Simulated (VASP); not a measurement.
# C (P1) in VASP: single point with r2SCAN

Aim: the single point of C with r2SCAN.

All numbers are computed with VASP 6.6.1; they aren't measurements. Logs are shortened: lines on timing, memory, paths and dates and some standing lists are left out, and cuts for length are marked.

### 1 The cell of the first run

The typed cell holds 8 atoms: a = 2.718 Å, b = 2.744 Å, c = 7.794 Å, α = 93.40°, β = 90.43°, γ = 121.96°.

### 2 Single point, r2SCAN (atoms moved at random and the cell strained at random)

Input file POSCAR:

```
C
1.0
    2.7175623112     -0.0543884393     -0.0104516835
   -1.4058829257      2.3552909659     -0.0758219365
   -0.0344816177     -0.3087534819      7.7875134175
C
8
Direct
    0.0073047504     -0.0272441891      0.0984601329
    0.0488015761      0.0105714828      0.5939843833
    0.0081381703      0.0034272674      0.3996484018
   -0.0118800715      0.0474765992      0.9055065891
    0.3450525685      0.6756460386      0.1559310587
    0.6452773949      0.3156530315      0.6506626732
    0.3079004882      0.6406871807      0.3507723830
    0.6494051230      0.3337825889      0.8450343780
```

Input file INCAR.step1:

```
ALGO     = Normal         # electronic algorithm
EDIFF    = 1E-4           # SCF threshold, eV
ENCUT    = 520            # plane-wave cutoff, eV
GGA      = PE             # functional
ISMEAR   = 0              # smearing method
LASPH    = True           # aspherical terms in the spheres
LCHARG   = False          # write CHGCAR
LREAL    = False          # projectors in reciprocal space
LWAVE    = True           # write WAVECAR
NBANDS   = 26             # bands
NELM     = 100            # most SCF steps
PREC     = Accurate       # precision mode
SIGMA    = 0.05           # smearing width, eV
```

Input file INCAR.step2:

```
ALGO     = Normal         # electronic algorithm
EDIFF    = 1E-6           # SCF threshold, eV
ENCUT    = 520            # plane-wave cutoff, eV
ISIF     = 2              # what is computed and relaxed
ISMEAR   = 0              # smearing method
ISTART   = 1            
LASPH    = True           # aspherical terms in the spheres
LCHARG   = False          # write CHGCAR
LMIXTAU  = True         
LREAL    = False          # projectors in reciprocal space
LWAVE    = False          # write WAVECAR
METAGGA  = R2SCAN         # meta-GGA
NBANDS   = 26             # bands
NELM     = 100            # most SCF steps
PREC     = Accurate       # precision mode
SIGMA    = 0.05           # smearing width, eV
```

Input file KPOINTS:

```
k-points
0
Gamma
  12 12 4
```

Potentials or basis: VASP PAW PBE potentials, release 64 (C).

On the command line:

```sh
$ cat potpaw_PBE.64/C/POTCAR > POTCAR
$ cp INCAR.step1 INCAR
$ mpirun -np 1 vasp_std > vasp.out
$ cp INCAR.step2 INCAR
$ mpirun -np 1 vasp_std > vasp.out
```

OUTCAR:

```text
EDIFF = 1E-6
   ENCUT = 520
   ISIF = 2
   ISMEAR = 0
   ISTART = 1
   LASPH = True
   LREAL = False
   METAGGA = R2SCAN
   NELM = 100
   PREC = Accurate

 ion  position               nearest neighbor table
   1  0.007  0.973  0.098-   4 1.53   5 1.59   5 1.61   5 1.67
   2  0.049  0.011  0.594-   6 1.43   3 1.52   6 1.71   6 1.74
   3  0.008  0.003  0.400-   2 1.52   7 1.56   7 1.62   7 1.64
   4  0.988  0.047  0.906-   1 1.53   8 1.58   8 1.62   8 1.70
   5  0.345  0.676  0.156-   7 1.53   1 1.59   1 1.61   1 1.67
   6  0.645  0.316  0.651-   2 1.43   8 1.51   2 1.71   2 1.74
   7  0.308  0.641  0.351-   5 1.53   3 1.56   3 1.62   3 1.64
   8  0.649  0.334  0.845-   6 1.51   4 1.58   4 1.62   4 1.70

  LATTYP: Found a triclinic cell.
 ALAT       =     2.6499242225
 B/A-ratio  =     1.0257374851
 C/A-ratio  =     2.9411059531
 COS(alpha) =     0.0074728013
 COS(beta)  =     0.0691190509
 COS(gamma) =     0.4776358585

  Lattice vectors:

 A1 = (   1.3116793855,   2.3009025266,  -0.0862736200)
 A2 = (   2.7175623112,  -0.0543884393,  -0.0104516835)
 A3 = (   0.0344816177,   0.3087534819,  -7.7875134175)

Analysis of symmetry for initial positions (statically):
=====================================================================
 Subroutine PRICEL returns:
 Original cell was already a primitive cell.

 Routine SETGRP: Setting up the symmetry group for a
 triclinic supercell.

 Subroutine GETGRP returns: Found  1 space group operations
 (whereof  1 operations were pure point group operations)
 out of a pool of  2 trial point group operations.

The static configuration has the point symmetry C_1 .

Analysis of symmetry for dynamics (positions and initial velocities):
=====================================================================
 Subroutine PRICEL returns:
 Original cell was already a primitive cell.

 Routine SETGRP: Setting up the symmetry group for a
 triclinic supercell.

 Subroutine GETGRP returns: Found  1 space group operations
 (whereof  1 operations were pure point group operations)
 out of a pool of  2 trial point group operations.

The dynamic configuration has the point symmetry C_1 .

 Subroutine INISYM returns: Found  1 space group operations
 (whereof  1 operations are pure point group operations),
[... 108 lines left out ...]
   EDIFF  = 0.1E-05   stopping-criterion for ELM
   LREAL  =      F    real-space projection
   EDIFFG = 0.1E-04   stopping-criterion for IOM
   NSW    =      0    number of steps for IOM
   IBRION =     -1    ionic relax: 0-MD 1-quasi-New 2-CG
   NFREE  =      0    steps in history (QN), initial steepest desc. (CG)
   ISIF   =      2    stress and relaxation
   ISYM   =      2    0-nonsym 1-usesym 2-fastsym
   POTIM  = 0.5000    time-step for ionic-motion
   TEBEG  =    0.0;   TEEND  =   0.0 temperature during run
   PSTRESS=    0.0 pullay stress
   NELECT =      32.0000    total number of electrons
   NUPDOWN=      -1.0000    fix difference up-down
   EMIN   =  10.00;   EMAX   =-10.00  energy-range for DOS
   EFERMI =   0.00;   METHOD = LEGACY
   ISMEAR =     0;   SIGMA  =   0.05  broadening in eV -4-tet -1-fermi 0-gaus
   EFERMI_NEDOS =   21; number of points for ismear=-14 and -15
   IALGO  =     38    algorithm
   IMIX   =      4    mixing-type and parameters
     AMIX     =   0.40;   BMIX     =  1.00
     AMIX_MAG =   1.60;   BMIX_MAG =  1.00
  volume/ion in A,a.u.               =       6.15        41.49
  Fermi-wavevector in a.u.,A,eV,Ry     =   1.418601  2.680768 27.380773  2.012430
  Thomas-Fermi vector in A             =   2.539710
   LORBIT       =      0    0 simple, 1 ext, 2 COOP (PROOUT), +10 PAW based schemes
   METAGGA = R2SCAN    functional components
   LHFCALC =     F    Hartree Fock is set to
   AEXX    =    0.0000 exact exchange contribution
   IVDW    =     0    specifies the selected vdW correction
   LEPSILON=     F    determine dielectric tensor
   LRPA    =     F    only Hartree local field effects (RPA)
 non-spin polarized calculation
 Gauss-broadening in eV      SIGMA  =   0.05
  energy-cutoff  :      520.00
  volume of cell :       49.18
 maximum number of plane-waves:      1343
   NGX = 11   NGY = 11   NGZ = 29

 number of electron      32.0000000 magnetization

 Free energy of the ion-electron system (eV)
  ---------------------------------------------------
  ext. energy  EPLUGINS =         0.00000000
  ---------------------------------------------------
  free energy    TOTEN  =       -74.34899579 eV

  energy without entropy =      -74.34899579  energy(sigma->0) =      -74.34899579

 E-fermi :  10.5806     XC(G=0): -13.8218

 val. band max:       10.2756970841   @ k =   0.0000   0.0000   0.0000
 cond. band min:      10.7978080265   @ k =   0.0000   0.5000   0.0000
 fundamental gap:      0.5221109423
 Fermi energy:        10.5806203425

 k-point     1 :       0.0000    0.0000    0.0000
  band No.  band energies     occupation
      1     -13.1230      2.00000
      2     -11.1022      2.00000
      3     -11.0121      2.00000
      4      -5.8303      2.00000
      5      -4.3456      2.00000
      6       3.1698      2.00000
[... 685 lines left out ...]
     25      19.4602      0.00000
     26      20.5734      0.00000

 [... further k-points ...]

------------------------ aborting loop because EDIFF is reached ----------------------------------------

  FORCE on cell =-STRESS in cart. coord.  units (eV):
  Direction    XX          YY          ZZ          XY          YZ          ZX
  --------------------------------------------------------------------------------------
  -------------------------------------------------------------------------------------
  Total      -22.2167115    -18.9413941     21.7646470      5.9115773     11.4318271      0.5883258
  in kB     -723.7641752   -617.0626312    709.0370593    192.5842119    372.4199659     19.1661633
  external PRESSURE =    -210.5965824 kB  Pullay stress =       0.0000000 kB

 VOLUME and BASIS-vectors are now :
 -----------------------------------------------------------------------------
  energy-cutoff  :      520.00
  volume of cell :       49.18
      direct lattice vectors                 reciprocal lattice vectors
     2.717562311 -0.054388439 -0.010451683     0.372473552  0.222668296  0.010477427
    -1.405882926  2.355290966 -0.075821937     0.008677776  0.430306243  0.017098882
    -0.034481618 -0.308753482  7.787513417     0.000584390  0.004488456  0.128591236

 POSITION                                       TOTAL-FORCE (eV/Angst)
 -----------------------------------------------------------------------------------
     -1.35112      2.26033      0.69293        -2.090759      2.968945     -2.453228
      0.09728     -0.16115      4.62435        -4.675589     -2.170205     -2.696482
      0.00352     -0.11576      3.11192        -0.942990     -1.712715      4.087176
      2.58731     -0.22150      7.03772         2.335882     -3.596837      1.410211
     -0.01755      1.52443      1.15948         0.799429     -2.024403      0.676762
      1.28737      0.50746      5.03637         4.051639      2.415697      2.119945
     -0.07609      1.38396      2.67985         1.572588      2.338084     -2.743301
      1.26640      0.48993      6.54862        -1.050200      1.781434     -0.401083
 -----------------------------------------------------------------------------------
    total drift:                               -0.000074     -0.000124     -0.003155

  FREE ENERGIE OF THE ION-ELECTRON SYSTEM (eV)
  ---------------------------------------------------
  free  energy   TOTEN  =       -74.3489957913 eV

  energy  without entropy=      -74.3489957913  energy(sigma->0) =      -74.34899579
```

OSZICAR.step1:

```text
N       E                     dE             d eps       ncg     rms          rms(c)
DAV:   1     0.646571313975E+02    0.64657E+02   -0.16319E+04 15184   0.118E+03
DAV:   2    -0.653283102245E+02   -0.12999E+03   -0.12033E+03 19650   0.223E+02
DAV:   3    -0.708109979048E+02   -0.54827E+01   -0.54139E+01 20820   0.405E+01
DAV:   4    -0.708753650417E+02   -0.64367E-01   -0.64201E-01 19398   0.468E+00
DAV:   5    -0.708767492317E+02   -0.13842E-02   -0.13828E-02 20700   0.611E-01    0.102E+01
DAV:   6    -0.692587347518E+02    0.16180E+01   -0.10994E+00 17898   0.585E+00    0.600E+00
DAV:   7    -0.687286001876E+02    0.53013E+00   -0.14315E+00 18256   0.678E+00    0.128E+00
DAV:   8    -0.687333711525E+02   -0.47710E-02   -0.66677E-02 19516   0.157E+00    0.128E-01
DAV:   9    -0.687336321393E+02   -0.26099E-03   -0.29946E-03 20594   0.343E-01    0.685E-02
DAV:  10    -0.687337205439E+02   -0.88405E-04   -0.20656E-04 15900   0.109E-01
   1 F= -.68733721E+02 E0= -.68733721E+02  d E =-.152612E-13
```

It took 27 min on 1 thread of Intel Xeon 8259CL, shared host; peak memory 0.35 GiB.

What came out:

```
Free energy            : -74.3490 eV
Pressure               : -21.1 GPa
Largest force          : 5.817 eV/Å
Band gap on the k mesh : 0.52 eV (least direct gap 1.56 eV)
```

Forces on the atoms (eV/Å):
```
C   -2.091  2.969 -2.453
C   -4.676 -2.170 -2.696
C   -0.943 -1.713  4.087
C    2.336 -3.597  1.410
C    0.799 -2.024  0.677
C    4.052  2.416  2.120
C    1.573  2.338 -2.743
C   -1.050  1.781 -0.401
```

Caveat: the cell differs from its parent crystal (atoms moved at random and the cell strained at random); the stress differs along the axes, from -72 to 71 GPa; the PAW data sets were made with another functional, which shifts forces and pressure a little. A k mesh can miss the band edges.
